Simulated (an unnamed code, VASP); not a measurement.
Ga8Sb5P3 in VASP and in the unnamed code

```
CELL_PARAMETERS angstrom
-0.00670 5.86875 5.86875
5.86205 0.00000 5.86205
5.86205 5.86205 0.00000
ATOMIC_POSITIONS crystal
Ga 0.00102 0.99966 0.99966
Ga 0.97611 0.00683 0.50853
Ga 0.97611 0.50853 0.00683
Ga 0.97611 0.50853 0.50853
Ga 0.51602 0.98568 0.98568
Ga 0.51602 0.98568 0.51263
Ga 0.51602 0.51263 0.98568
Ga 0.51835 0.49388 0.49388
Sb 0.12668 0.12546 0.12546
Sb 0.12668 0.12546 0.62239
Sb 0.12668 0.62239 0.12546
Sb 0.12438 0.62521 0.62521
Sb 0.62532 0.12489 0.12489
P 0.62484 0.12360 0.62578
P 0.62484 0.62578 0.12360
P 0.62484 0.62578 0.62578
```

Alike in both runs: functional PBEsol; k mesh 4 × 4 × 4; occupations gaussian, width 0.1 eV; no spin polarisation.

The unnamed code relaxed the structure, and its values are those at the end. VASP's run is a single point on that final structure, the one shown.

|  | VASP | unnamed code |
| --- | --- | --- |
| version | VASP 6.6.1 | unnamed code |
| potentials or method | VASP PAW PBE potentials, release 64 (Ga_d, Sb, P) | scalar-relativistic, plane waves, PAW |
| plane-wave cutoff (eV) | 500 | 420 |
| valence electrons in the cell | 144 | 194 |

```tsv
	VASP	unnamed code	unnamed code less VASP
gap on the k mesh at the Fermi level (eV)	none	none	-
pressure (GPa)	0.1	0.0	-0.06
rms of the force components (eV/Å)	0.011	0.008	-0.0037
```

VASP's potentials were made for PBE, not for PBEsol. A gap of «none» marks a metal or a gap that the smearing closes. VASP's potentials hold 144 valence electrons a cell and the unnamed code's 194, so a difference there can come from the potentials and not from the codes.

Neither program's run includes spin-orbit coupling.

How long it took:

- unnamed code: 101 s of wall time on 4 threads of an Arm Neoverse V2, started by `dft run input.yaml --threads 4 --pin off --max-ram 10240MiB --backend cpu --events-out ev --progress --plain --runs-dir out`.

Each run was timed once on a host shared with other jobs, which can slow it. The unnamed code's time covers its whole relaxation, of 5 steps. The unnamed code was a development build. These times show the scale of the cost.
